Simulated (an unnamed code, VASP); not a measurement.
# One calculation of Ti3W, two programs

```
Ti W
1.0
     5.75848    0.00000    0.00000
    -2.87924    4.98699    0.00000
     0.00000    0.00000    4.69466
Ti W
6 2
Direct
  0.83064 0.66127 0.25000
  0.16936 0.83064 0.75000
  0.33873 0.16936 0.25000
  0.16936 0.33873 0.75000
  0.83064 0.16936 0.25000
  0.66127 0.83064 0.75000
  0.33333 0.66667 0.25000
  0.66667 0.33333 0.75000
```

Alike in both runs: functional PBE; k mesh 6 × 6 × 8; occupations gaussian, width 0.1 eV; no spin polarisation.

The unnamed code relaxed the structure, and its values are those at the end. VASP's run is a single point on that final structure, the one shown.

|  | VASP | unnamed code |
| --- | --- | --- |
| version | VASP 6.6.1 | unnamed code |
| potentials or method | VASP PAW PBE potentials, release 64 (Ti_sv, W_sv) | scalar-relativistic, plane waves, PAW |
| plane-wave cutoff (eV) | 550 | 420 |
| valence electrons in the cell | 100 | 100 |

The unnamed code gave:

| Item | Value |
| --- | --- |
| gap on the k mesh at the Fermi level (eV) | none |
| pressure (GPa) | 0.0 |

Q: Estimate VASP's values.

A: gap on the k mesh at the Fermi level (eV): none; pressure (GPa): -0.2.

A gap of «none» marks a metal or a gap that the smearing closes. With one functional, cell and mesh, what is left measures potentials, basis and numerics.

Neither program's run includes spin-orbit coupling.

How long it took:

|  | unnamed code | VASP |
| --- | --- | --- |
| wall time | 94 s | not given |
| run on | 1 thread | 4 cores (one MPI rank each) |
| processor | Arm Neoverse V1 | Intel Xeon Platinum 8259CL (Skylake/Cascade Lake) |
| launch command | `dft run input.yaml --threads 1 --pin off --max-ram 2560MiB --backend cpu --events-out ev --progress --plain --runs-dir out` | `mpirun -np 4 vasp_std > vasp.out` |

Each run was timed once on a shared host, so it is rough. The unnamed code's time covers its whole relaxation, of 5 steps. The unnamed code was a development build.
